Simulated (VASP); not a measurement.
Input of a VASP 6.6.1 run:

The input POSCAR:

```
ZrS
1.0
    0.0000000000      2.6250000000      2.6250000000
    2.6250000000      0.0000000000      2.6250000000
    2.6250000000      2.6250000000      0.0000000000
Zr S
1 1
Direct
   -0.0714285714      0.0714285714      0.0714285714
    0.5000000000      0.5000000000      0.5000000000
```

INCAR.step1

```
SYSTEM = ZrS
  PREC = Accurate
  ENCUT = 520
  ISMEAR = 0
  SIGMA = 0.15
  LREAL = .False.
  LASPH = .True.
  NELM = 60
  NBANDS = 16
  GGA = PE
  ALGO = Normal
  EDIFF = 1E-4
  LWAVE = .True.
  LCHARG = .False.
```

File INCAR.step2:

```
SYSTEM = ZrS
  PREC = Accurate
  ENCUT = 520
  EDIFF = 1E-6
  ISMEAR = 0
  SIGMA = 0.15
  LREAL = .False.
  LASPH = .True.
  NELM = 60
  ALGO = Normal
  ISIF = 2
  LWAVE = .False.
  LCHARG = .False.
  METAGGA = R2SCAN
  LMIXTAU = .True.
  NBANDS = 16
  ISTART = 1
```

KPOINTS

```
Automatic mesh
0
Gamma
  16 16 16
  0 0 0
```

Potentials or basis: VASP PAW PBE potentials, release 64 (Zr_sv, S).

Launch:

```sh
$ cat potpaw_PBE.64/Zr_sv/POTCAR potpaw_PBE.64/S/POTCAR > POTCAR
$ cp INCAR.step1 INCAR
$ mpirun -np 1 vasp_std > vasp.out
$ cp INCAR.step2 INCAR
$ mpirun -np 1 vasp_std > vasp.out
```

Q: Predict the pressure.

A: 7.1 GPa.

Q: Predict the band gap on the k mesh.

A: Zero (bands 9 and 10 overlap by 2.03 eV).

Forces in eV/Å, atoms in the order of the input:
```
Zr  -3.736  0.000  0.000
S    3.736  0.000  0.000
```

Caveat: the cell differs from its parent crystal (all Zr atoms moved +0.375 Å, as atom 1 along Cartesian [1 0 0]); the stress differs along the axes, from -4 to 29 GPa; the PAW data sets were made with another functional, which shifts forces and pressure a little.

Run time: the r2SCAN single point behind this (2 atoms in its input) took 11 min on one MPI rank of Intel Xeon 6975P-C (Granite Rapids). The host was shared, so the time is rough.
